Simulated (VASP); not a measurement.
Here is a VASP 6.6.1 calculation.

The input INCAR:

```
PREC = Accurate ; ENCUT = 600
EDIFF = 1E-6 ; ISMEAR = -1
SIGMA = 0.02 ; LREAL = False
LASPH = True ; NELM = 120
ALGO = Normal ; ISIF = 2
LWAVE = False ; LCHARG = True
LELF = True ; LVHAR = True
NBANDS = 15 ; GGA_COMPAT = False
```

The input KPOINTS:

```
regular mesh
0
Gamma
  8 8 8
```

POSCAR

```
BaO
1.0
    0.0000000000      2.7408026069      2.7408026069
    2.7408026069      0.0000000000      2.7408026069
    2.7408026069      2.7408026069      0.0000000000
Ba O
1 1
Direct
    0.0000000000      0.0000000000      0.0000000000
    0.5000000000      0.5000000000      0.5000000000
```

Potentials or basis: VASP PAW LDA potentials, release 64 (Ba_sv, O).

Run with:

```console
$ cat potpaw_LDA.64/Ba_sv/POTCAR potpaw_LDA.64/O/POTCAR > POTCAR
$ mpirun -np 1 vasp_std > vasp.out
```

Problem. What does it give for the band gap on the k mesh?

Solution. 1.71 eV, direct.

Problem. Estimate the pressure.

Solution. -0.2 GPa.

Caveat: spin-orbit coupling is left out, which moves the levels of the heavy elements. A k mesh can miss the band edges.

Time and hardware: the LDA single point behind this (2 atoms in its input) took 30 s of wall time on one MPI rank of Intel Xeon 8259CL. The host was shared with other jobs.
